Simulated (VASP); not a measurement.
**KCl: single point with PBE-based screened hybrid with 35 % exact exchange**

Crystal: KCl.

```xyz
4
Lattice="5.3438 0.0000 0.0000 -2.6719 4.6279 0.0000 0.0000 0.0000 6.2392" Properties=species:S:1:pos:R:3 pbc="T T T"
K     0.0000    3.0852   -0.3899
K     2.6719    1.5426    2.7296
Cl    0.0000    3.0852    2.7296
Cl    2.6719    1.5426    5.8492
```

* Program: VASP 6.6.1
* Task: single point
* Functional: PBE-based screened hybrid with 35 % exact exchange
* Potentials or basis: VASP PAW PBE potentials, release 64 (K_sv, Cl)
* Cutoff: 520 eV
* k mesh: 6 × 6 × 2
* Occupations: gaussian, width 0.01 eV
* Spin: no spin polarisation
* Dipole correction: no
* Grid for exact exchange (PRECFOCK): Normal
* Share of exact exchange: 0.35
* Further INCAR settings: ALGO = Normal; EDIFF = 1e-07; NBANDS = 24
* Screening parameter: 0.3 1/Å

```json
{
 "Pressure": "0.2 GPa",
 "Band gap on the k mesh": "6.19 eV"
}
```

Stress tensor (GPa, compression positive):
```
0.16 0.00 0.00
0.00 0.16 0.00
0.00 0.00 0.33
```

Levels at points of the mesh, in eV from the valence-band top:
| k point | band 13 | band 14 | band 15 | band 16 | band 17 | band 18 | band 19 | band 20 |
| --- | --- | --- | --- | --- | --- | --- | --- | --- |
| (0.00, 0.00, 0.00) | -0.45 | -0.28 | -0.28 | 0.00 | 6.19 | 9.60 | 9.94 | 9.94 |
| (0.50, 0.00, 0.00) | -0.42 | -0.40 | -0.21 | -0.14 | 7.87 | 8.85 | 8.88 | 9.21 |
| (0.00, 0.00, 0.50) | -0.38 | -0.38 | -0.38 | -0.38 | 7.48 | 7.48 | 11.06 | 11.06 |
| (0.50, 0.00, 0.50) | -0.31 | -0.31 | -0.28 | -0.28 | 8.31 | 8.31 | 10.25 | 10.25 |

Wall time 66 min on 2 MPI ranks on Intel(R) Xeon(R) Platinum 8259CL CPU @ 2.50GHz (Skylake/Cascade Lake) (shared host), peak memory 0.42 GiB a rank.

Caveat: the k points lie up to 0.50 Å⁻¹ apart; the structure was generated, so it needn't be the stable form of KCl; the PAW data sets were made with another functional, which shifts forces and pressure a little. A k mesh can miss the band edges.
